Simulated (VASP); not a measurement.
# TiO2 (I4_1/amd) in VASP: single point with PBE

Aim: the single point of TiO2 with PBE.

Program: VASP 6.6.1. These are calculated values, not measurements. Logs are shortened: lines on timing, memory, paths and dates and some standing lists are left out, and cuts for length are marked.

**1. The cell of the first run**

It takes space group I4_1/amd (No. 141, tetragonal). Conventional cell: a = 3.799 Å, b = 3.799 Å, c = 9.698 Å, α = 90.00°, β = 90.00°, γ = 90.00°. Within 2.6 Å of Ti (site symmetry -4m2) lie 6 O at 1.95 to 2.00 Å. Within 2.6 Å of O (site symmetry 2mm) lie 3 Ti at 1.95 to 2.00 Å and 2 O at 2.47 Å.

**2. Single point, PBE**

INCAR reads:

```
SYSTEM = TiO2
  ALGO = Normal
  EDIFF = 1E-6
  ENCUT = 600
  GGA = PE
  GGA_COMPAT = .FALSE.
  ISIF = 2
  ISMEAR = 0
  LASPH = .TRUE.
  LCHARG = .FALSE.
  LREAL = .FALSE.
  LWAVE = .FALSE.
  NBANDS = 60
  NELM = 120
  PREC = Accurate
  SIGMA = 0.02
```

KPOINTS reads:

```
k-points
0
G
  6 6 6
  0 0 0
```

POSCAR reads:

```
TiO2
1.0
   -3.7994519837     -3.7994519837      0.0000000000
   -3.7994519837      3.7994519837      0.0000000000
    1.8997259919      1.8997259919     -4.8487523622
Ti O
4 8
Direct
    0.5000000000      0.5000000000      0.0000000000
    1.0000000000      0.0000000000      1.0000000000
    0.0000000000      0.7500000000      0.5000000000
    0.5000000000      0.2500000000      0.5000000000
    0.7064951019      0.5000000000      0.4129902038
    0.2064951019      0.0000000000      0.4129902038
    0.2935048981      0.5000000000      0.5870097962
    0.7935048981      0.0000000000      0.5870097962
    0.7935048981      0.7500000000      0.0870097962
    0.2935048981      0.2500000000      0.0870097962
    0.2064951019      0.7500000000      0.9129902038
    0.7064951019      0.2500000000      0.9129902038
```

Potentials or basis: VASP PAW PBE potentials, release 64 (Ti_sv, O).

Started as:

```bash
$ cat potpaw_PBE.64/Ti_sv/POTCAR potpaw_PBE.64/O/POTCAR > POTCAR
$ mpirun -np 1 vasp_std > vasp.out
```

OUTCAR:

```text
SYSTEM = TiO2
   EDIFF = 1E-6
   ENCUT = 600
   GGA = PE
   ISIF = 2
   ISMEAR = 0
   LASPH = .TRUE.
   LREAL = .FALSE.
   NELM = 120
   PREC = Accurate

 ion  position               nearest neighbor table
   1  0.500  0.500  0.000-   9 1.95  11 1.95  10 1.95  12 1.95   5 2.00   7 2.00
   2  0.000  0.000  0.000-  10 1.95  12 1.95  11 1.95   9 1.95   6 2.00   8 2.00
   3  0.000  0.750  0.500-   5 1.95   7 1.95   6 1.95   8 1.95   9 2.00  11 2.00
   4  0.500  0.250  0.500-   6 1.95   8 1.95   7 1.95   5 1.95  10 2.00  12 2.00
   5  0.706  0.500  0.413-   3 1.95   4 1.95   1 2.00
   6  0.206  0.000  0.413-   4 1.95   3 1.95   2 2.00
   7  0.294  0.500  0.587-   3 1.95   4 1.95   1 2.00
   8  0.794  0.000  0.587-   4 1.95   3 1.95   2 2.00
   9  0.794  0.750  0.087-   1 1.95   2 1.95   3 2.00
  10  0.294  0.250  0.087-   2 1.95   1 1.95   4 2.00
  11  0.206  0.750  0.913-   1 1.95   2 1.95   3 2.00
  12  0.706  0.250  0.913-   2 1.95   1 1.95   4 2.00

  LATTYP: Found a base centered orthorhombic cell.
 ALAT       =     5.3732365249
 B/A-ratio  =     1.8047790525
 C/A-ratio  =     1.0000000000

  Lattice vectors:

 A1 = (   1.8997259918,   1.8997259918,   4.8487523622)
 A2 = (   1.8997259919,   1.8997259919,  -4.8487523622)
 A3 = (  -3.7994519837,   3.7994519837,   0.0000000000)

Analysis of symmetry for initial positions (statically):
=====================================================================
 Subroutine PRICEL returns following result:

  LATTYP: Found a body centered tetragonal cell.
 ALAT       =     3.7994519837
 C/A-ratio  =     2.5523430132

  Lattice vectors:

 A1 = (   1.8997259918,  -1.8997259919,   4.8487523622)
 A2 = (  -1.8997259919,   1.8997259918,   4.8487523622)
 A3 = (  -1.8997259918,  -1.8997259918,  -4.8487523622)

   2 primitive cells build up your supercell.

 Routine SETGRP: Setting up the symmetry group for a
 base centered orthorhombic supercell.

 Subroutine GETGRP returns: Found  8 space group operations
 (whereof  4 operations were pure point group operations)
 out of a pool of  8 trial point group operations.

The static configuration has the point symmetry D_2 .
 The point group associated with its full space group is D_2h.

Analysis of symmetry for dynamics (positions and initial velocities):
[... 140 lines left out ...]
   TEBEG  =    0.0;   TEEND  =   0.0 temperature during run
   PSTRESS=    0.0 pullay stress
   NELECT =      96.0000    total number of electrons
   NUPDOWN=      -1.0000    fix difference up-down
   EMIN   =  10.00;   EMAX   =-10.00  energy-range for DOS
   EFERMI =   0.00;   METHOD = LEGACY
   ISMEAR =     0;   SIGMA  =   0.02  broadening in eV -4-tet -1-fermi 0-gaus
   EFERMI_NEDOS =   21; number of points for ismear=-14 and -15
   IALGO  =     38    algorithm
   IMIX   =      4    mixing-type and parameters
     AMIX     =   0.40;   BMIX     =  1.00
     AMIX_MAG =   1.60;   BMIX_MAG =  1.00
  volume/ion in A,a.u.               =      11.67        78.73
  Fermi-wavevector in a.u.,A,eV,Ry     =   1.443659  2.728120 28.356597  2.084151
  Thomas-Fermi vector in A             =   2.562042
   LORBIT       =      0    0 simple, 1 ext, 2 COOP (PROOUT), +10 PAW based schemes
   GGA     = PE    functional components
   LHFCALC =     F    Hartree Fock is set to
   AEXX    =    0.0000 exact exchange contribution
   IVDW    =     0    specifies the selected vdW correction
   LEPSILON=     F    determine dielectric tensor
   LRPA    =     F    only Hartree local field effects (RPA)
 non-spin polarized calculation
 Gauss-broadening in eV      SIGMA  =   0.02
  energy-cutoff  :      600.00
  volume of cell :      139.99
 maximum number of plane-waves:      4708
 NGX is ok and might be reduce to    48
   NGX = 21   NGY = 21   NGZ = 23

 number of electron      95.9999981 magnetization

 Free energy of the ion-electron system (eV)
  ---------------------------------------------------
  ext. energy  EPLUGINS =         0.00000000
  ---------------------------------------------------
  free energy    TOTEN  =      -107.74685029 eV

  energy without entropy =     -107.74685029  energy(sigma->0) =     -107.74685029

 E-fermi :   3.2380     XC(G=0): -10.5919

 val. band max:        3.1474973922   @ k =   0.0000   0.1667   0.0000
 cond. band min:       5.2513898102   @ k =   0.0000   0.0000   0.0000
 fundamental gap:      2.1038924180
 Fermi energy:         3.2380049491

 k-point     1 :       0.0000    0.0000    0.0000
  band No.  band energies     occupation
      1     -53.3171      2.00000
      2     -53.2874      2.00000
      3     -53.2874      2.00000
      4     -53.2660      2.00000
      5     -29.7461      2.00000
      6     -29.7062      2.00000
[... 1501 lines left out ...]
     59       7.3813      0.00000
     60       7.5567      0.00000

 [... further k-points ...]

------------------------ aborting loop because EDIFF is reached ----------------------------------------

  FORCE on cell =-STRESS in cart. coord.  units (eV):
  Direction    XX          YY          ZZ          XY          YZ          ZX
  --------------------------------------------------------------------------------------
  -------------------------------------------------------------------------------------
  Total        0.3608418      0.3608418      0.4569387      0.0000591     -0.0000000     -0.0000000
  in kB        4.1297668      4.1297668      5.2295779      0.0006762     -0.0000000     -0.0000000
  external PRESSURE =       4.4963705 kB  Pullay stress =       0.0000000 kB

 VOLUME and BASIS-vectors are now :
 -----------------------------------------------------------------------------
  energy-cutoff  :      600.00
  volume of cell :      139.99
      direct lattice vectors                 reciprocal lattice vectors
    -3.799451984 -3.799451984  0.000000000    -0.131597926 -0.131597926 -0.103119310
    -3.799451984  3.799451984  0.000000000    -0.131597926  0.131597926  0.000000000
     1.899725992  1.899725992 -4.848752362     0.000000000  0.000000000 -0.206238621

 POSITION                                       TOTAL-FORCE (eV/Angst)
 -----------------------------------------------------------------------------------
     -3.79945      0.00000      0.00000         0.000000     -0.000000     -0.000000
      0.00000      0.00000      0.00000        -0.000000      0.000000     -0.000000
     -1.89973      3.79945     -2.42438         0.000000      0.000000     -0.000000
     -1.89973      0.00000     -2.42438        -0.000000     -0.000000     -0.000000
     -3.79945      0.00000     -2.00249         0.000000      0.000000     -0.016904
      0.00000      0.00000     -2.00249         0.000000      0.000000     -0.016904
     -1.89973      1.89973     -2.84627        -0.000000     -0.000000      0.016904
     -1.89973     -1.89973     -2.84627        -0.000000     -0.000000      0.016904
     -5.69918      0.00000     -0.42189        -0.000000     -0.000000      0.016904
     -1.89973      0.00000     -0.42189        -0.000000     -0.000000      0.016904
     -1.89973      3.79945     -4.42686         0.000000      0.000000     -0.016904
     -1.89973      0.00000     -4.42686         0.000000      0.000000     -0.016904
 -----------------------------------------------------------------------------------
    total drift:                                0.000000     -0.000000     -0.000000

  FREE ENERGIE OF THE ION-ELECTRON SYSTEM (eV)
  ---------------------------------------------------
  free  energy   TOTEN  =      -107.7468502899 eV

  energy  without entropy=     -107.7468502899  energy(sigma->0) =     -107.74685029
```

stdout:

```text
POSCAR found type information on POSCAR TiO
 POSCAR found :  2 types and      12 ions
 scaLAPACK will be used
 LDA part: xc-table for (Slater+PW92), standard interpolation
 POSCAR, INCAR and KPOINTS ok, starting setup
 FFT: planning ... GRIDC
 FFT: planning ... GRID_SOFT
 FFT: planning ... GRID
 WAVECAR not read
 entering main loop
```

Run time: 18 min. Hardware: 1 thread of Intel Xeon 8259CL, shared host; peak memory 0.56 GiB.

Results:

```
Free energy            : -107.7469 eV
Pressure               : 0.4 GPa
Largest force          : 0.017 eV/Å
Band gap on the k mesh : 2.10 eV
```

Forces in eV/Å, atoms in the order of the input:
```
Ti   0.000  0.000  0.000
Ti   0.000  0.000  0.000
Ti   0.000  0.000  0.000
Ti   0.000  0.000  0.000
O    0.000  0.000 -0.017
O    0.000  0.000 -0.017
O    0.000  0.000  0.017
O    0.000  0.000  0.017
O    0.000  0.000  0.017
O    0.000  0.000  0.017
O    0.000  0.000 -0.017
O    0.000  0.000 -0.017
```

A k mesh can miss the band edges.
